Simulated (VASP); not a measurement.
# SnO2 (Pnnm) in VASP: further runs, part 2 of 2

VASP 6.6.1. The steps go on from the part before.

**3. Single point, LDA (11.15 Å³/atom)**

This run uses another cell than the first one, of 11.15 Å³/atom.

Input file INCAR:

```
PREC = Accurate ; ENCUT = 520
EDIFF = 1E-6 ; ISMEAR = 0
SIGMA = 0.02 ; LREAL = F
LASPH = T ; NELM = 100
ALGO = Normal ; ISIF = 2
LWAVE = F ; LCHARG = T
LELF = T ; LVHAR = T
NBANDS = 35
```

Input file KPOINTS:

```
Automatic mesh
0
Gamma
  6 6 8
```

Input file POSCAR:

```
SnO2
1.0
    4.6022560005      0.0000000000      0.0000000000
    0.0000000000      4.6082500821      0.0000000000
    0.0000000000      0.0000000000      3.1535947808
Sn O
2 4
Direct
    0.5000000000      0.5000000000      0.5000000000
    0.0000000000      0.0000000000      0.0000000000
    0.3041716965      0.3066612138      0.0000000000
    0.8041716965      0.1933387862      0.5000000000
    0.1958283035      0.8066612138      0.5000000000
    0.6958283035      0.6933387862      0.0000000000
```

Potentials or basis: VASP PAW LDA potentials, release 64 (Sn_d, O).

Command:

```console
> cat potpaw_LDA.64/Sn_d/POTCAR potpaw_LDA.64/O/POTCAR > POTCAR
> mpirun -np 1 vasp_std > vasp.out
```

Wall time 2.1 min (1 thread of Intel Xeon Platinum 8259CL at 2.50GHz (Skylake/Cascade Lake), shared host); peak memory 0.25 GiB.

The run converged. Its results:

```yaml
Free_energy: -42.0585 eV
Pressure: 16.1 GPa
Largest_force: 0.019 eV/Å
Band_gap_on_the_k_mesh: 1.91 eV
```

Forces in eV/Å, atoms in the order of the input:
```
Sn   0.000  0.000  0.000
Sn   0.000  0.000  0.000
O   -0.015 -0.011  0.000
O   -0.015  0.011  0.000
O    0.015 -0.011  0.000
O    0.015  0.011  0.000
```

Stress tensor (GPa, compression positive):
```
15.92  0.00  0.00
 0.00 15.94  0.00
 0.00  0.00 16.47
```

Levels at points of the mesh, in eV from the valence-band top:
| k point | band 22 | band 23 | band 24 | band 25 | band 26 | band 27 | band 28 | band 29 | band 30 | band 31 |
| --- | --- | --- | --- | --- | --- | --- | --- | --- | --- | --- |
| (0.00, 0.00, 0.00) | -1.26 | -1.26 | -0.85 | -0.84 | 0.00 | 1.91 | 6.31 | 6.32 | 6.42 | 10.45 |
| (0.50, 0.00, 0.00) | -2.09 | -1.23 | -1.23 | -0.66 | -0.66 | 5.03 | 5.03 | 7.08 | 7.08 | 11.63 |
| (0.00, 0.50, 0.00) | -2.12 | -1.23 | -1.23 | -0.67 | -0.67 | 5.05 | 5.05 | 7.13 | 7.13 | 11.61 |
| (0.50, 0.50, 0.00) | -2.23 | -1.36 | -1.36 | -0.94 | -0.94 | 5.43 | 5.43 | 7.74 | 7.74 | 11.54 |
| (0.00, 0.00, 0.50) | -2.75 | -1.91 | -1.91 | -1.37 | -1.37 | 6.81 | 6.81 | 10.02 | 10.02 | 10.73 |
| (0.50, 0.00, 0.50) | -1.89 | -1.22 | -1.22 | -0.61 | -0.61 | 7.14 | 7.14 | 8.52 | 8.52 | 11.21 |
| (0.00, 0.50, 0.50) | -1.85 | -1.25 | -1.25 | -0.60 | -0.60 | 7.13 | 7.13 | 8.50 | 8.50 | 11.26 |
| (0.50, 0.50, 0.50) | -2.33 | -1.03 | -1.03 | -0.90 | -0.90 | 5.37 | 5.37 | 8.97 | 8.97 | 11.25 |

Caveat: the cell stands under pressure; spin-orbit coupling is left out, which moves the levels of the heavy elements.

**4. Single point, LDA (11.50 Å³/atom)**

This run uses another cell than the first one, of 11.50 Å³/atom.

Input file INCAR:

```
PREC = Accurate
ENCUT = 520
EDIFF = 1E-6
ISMEAR = 0
SIGMA = 0.02
LREAL = F
LASPH = T
NELM = 60
ALGO = Normal
ISIF = 2
LWAVE = F
LCHARG = T
LELF = T
LVHAR = T
NBANDS = 35
```

KPOINTS is that of step 3.

Input file POSCAR:

```
SnO2
1.0
    4.6630215205      0.0000000000      0.0000000000
    0.0000000000      4.6654475752      0.0000000000
    0.0000000000      0.0000000000      3.1724577536
Sn O
2 4
Direct
    0.5000000000      0.5000000000      0.5000000000
    0.0000000000      0.0000000000      0.0000000000
    0.3052138036      0.3061185681      0.0000000000
    0.8052138036      0.1938814319      0.5000000000
    0.1947861964      0.8061185681      0.5000000000
    0.6947861964      0.6938814319      0.0000000000
```

Command:

```console
> cat potpaw_LDA.64/Sn_d/POTCAR potpaw_LDA.64/O/POTCAR > POTCAR
> mpirun -np 1 vasp_std > vasp.out
```

Wall time 1.9 min (1 thread of Intel Xeon Platinum 8259CL at 2.50GHz (Skylake/Cascade Lake), shared host); peak memory 0.26 GiB.

Results (log left out):

```
Free energy            : -42.2193 eV
Pressure               : 7.9 GPa
Largest force          : 0.019 eV/Å
Band gap on the k mesh : 1.54 eV
```

Forces on the atoms (eV/Å):
```
Sn   0.000  0.000  0.000
Sn   0.000  0.000  0.000
O   -0.014 -0.014  0.000
O   -0.014  0.014  0.000
O    0.014 -0.014  0.000
O    0.014  0.014  0.000
```

Stress tensor (GPa, compression positive):
```
7.75 0.00 0.00
0.00 7.75 0.00
0.00 0.00 8.26
```

Levels at points of the mesh, in eV from the valence-band top:
| k point | band 24 | band 25 | band 26 | band 27 | band 28 | band 29 |
| --- | --- | --- | --- | --- | --- | --- |
| (0.00, 0.00, 0.00) | -0.83 | -0.83 | 0.00 | 1.54 | 6.19 | 6.19 |
| (0.50, 0.00, 0.00) | -1.23 | -0.66 | -0.66 | 4.68 | 4.68 | 6.96 |
| (0.00, 0.50, 0.00) | -1.23 | -0.66 | -0.66 | 4.69 | 4.69 | 6.97 |
| (0.50, 0.50, 0.00) | -1.36 | -0.93 | -0.93 | 5.08 | 5.08 | 7.52 |
| (0.00, 0.00, 0.50) | -1.82 | -1.33 | -1.33 | 6.43 | 6.43 | 9.78 |
| (0.50, 0.00, 0.50) | -1.18 | -0.67 | -0.67 | 6.73 | 6.73 | 8.20 |
| (0.00, 0.50, 0.50) | -1.19 | -0.67 | -0.67 | 6.73 | 6.73 | 8.19 |
| (0.50, 0.50, 0.50) | -1.01 | -0.87 | -0.87 | 5.03 | 5.03 | 8.81 |

Caveat: the cell stands under pressure; spin-orbit coupling is left out, which moves the levels of the heavy elements.

**5. Single point, LDA (12.21 Å³/atom)**

Input file INCAR:

```
SYSTEM = SnO2
  ALGO = Normal
  EDIFF = 1E-7
  ENCUT = 520
  ISIF = 2
  ISMEAR = 0
  LASPH = .True.
  LCHARG = .False.
  LREAL = .False.
  LWAVE = .False.
  NBANDS = 35
  NELM = 60
  PREC = Accurate
  SIGMA = 0.02
```

Input file KPOINTS:

```
k-points
0
Gamma
  6 6 8
  0 0 0
```

Input file POSCAR:

```
SnO2
1.0
    4.7793650466      0.0000000000      0.0000000000
    0.0000000000      4.7804324479      0.0000000000
    0.0000000000      0.0000000000      3.2076330733
Sn O
2 4
Direct
    0.5000000000      0.5000000000      0.5000000000
    0.0000000000      0.0000000000      0.0000000000
    0.3064179436      0.3068649509      0.0000000000
    0.8064179436      0.1931350491      0.5000000000
    0.1935820564      0.8068649509      0.5000000000
    0.6935820564      0.6931350491      0.0000000000
```

Command:

```console
> cat potpaw_LDA.64/Sn_d/POTCAR potpaw_LDA.64/O/POTCAR > POTCAR
> mpirun -np 1 vasp_std > vasp.out
```

Wall time 1.9 min (1 thread of Intel Xeon Platinum 8259CL at 2.50GHz (Skylake/Cascade Lake), shared host); peak memory 0.26 GiB.

Results (log left out):

| Item | Value |
| --- | --- |
| Free energy | -42.2570 eV |
| Pressure | -4.6 GPa |
| Largest force | 0.023 eV/Å |
| Band gap on the k mesh | 0.89 eV |

Forces on the atoms (eV/Å):
```
Sn   0.000  0.000  0.000
Sn   0.000  0.000  0.000
O   -0.016 -0.017  0.000
O   -0.016  0.017  0.000
O    0.016 -0.017  0.000
O    0.016  0.017  0.000
```

Stress tensor (GPa, compression positive):
```
-4.75  0.00  0.00
 0.00 -4.75  0.00
 0.00  0.00 -4.41
```

Levels at points of the mesh, in eV from the valence-band top:
| k point | band 22 | band 23 | band 24 | band 25 | band 26 | band 27 | band 28 | band 29 | band 30 | band 31 |
| --- | --- | --- | --- | --- | --- | --- | --- | --- | --- | --- |
| (0.00, 0.00, 0.00) | -1.28 | -1.28 | -0.79 | -0.79 | 0.00 | 0.89 | 5.73 | 5.97 | 5.97 | 9.97 |
| (0.50, 0.00, 0.00) | -1.99 | -1.24 | -1.24 | -0.64 | -0.64 | 4.05 | 4.05 | 6.70 | 6.70 | 10.46 |
| (0.00, 0.50, 0.00) | -1.99 | -1.24 | -1.24 | -0.65 | -0.65 | 4.05 | 4.05 | 6.71 | 6.71 | 10.46 |
| (0.50, 0.50, 0.00) | -1.99 | -1.36 | -1.36 | -0.90 | -0.90 | 4.43 | 4.43 | 7.14 | 7.14 | 10.49 |
| (0.00, 0.00, 0.50) | -2.67 | -1.65 | -1.65 | -1.25 | -1.25 | 5.75 | 5.75 | 9.32 | 9.32 | 10.25 |
| (0.50, 0.00, 0.50) | -1.75 | -1.09 | -1.09 | -0.76 | -0.76 | 6.01 | 6.01 | 7.62 | 7.62 | 10.55 |
| (0.00, 0.50, 0.50) | -1.75 | -1.09 | -1.09 | -0.76 | -0.76 | 6.01 | 6.01 | 7.62 | 7.62 | 10.56 |
| (0.50, 0.50, 0.50) | -2.49 | -0.97 | -0.97 | -0.83 | -0.83 | 4.46 | 4.46 | 8.47 | 8.47 | 10.55 |

Caveat: the cell stands under tension; spin-orbit coupling is left out, which moves the levels of the heavy elements.

**6. Overview**

```tsv
task	cell	cutoff (eV)	gap on the mesh (eV)	pressure (GPa)	largest force (eV/Å)
relaxation of shape and atoms at fixed volume	relaxed from a = 4.768, b = 4.771, c = 3.222 Å, 6 atoms, atomic positions A	600	0.88	-4.9	-
single point	a = 4.602, b = 4.608, c = 3.154 Å, 6 atoms, atomic positions B	520	1.91	16.1	0.02
single point	a = 4.663, b = 4.665, c = 3.172 Å, 6 atoms, atomic positions C	520	1.54	7.9	0.02
single point	a = 4.779, b = 4.780, c = 3.208 Å, 6 atoms, atomic positions D	520	0.89	-4.6	0.02
```

Alike in all rows: level LDA; potentials or basis VASP PAW LDA potentials, release 64 (Sn_d, O); no spin polarisation; k mesh 6 × 6 × 8; smearing gaussian 0.02 eV.

Caveats: spin-orbit coupling is left out, which moves the levels of the heavy elements; the cell stands under pressure (at least some runs); the cell stands under tension (at least some runs).

Total energies depend on the potentials used, so only differences within one code and one set of settings carry meaning.
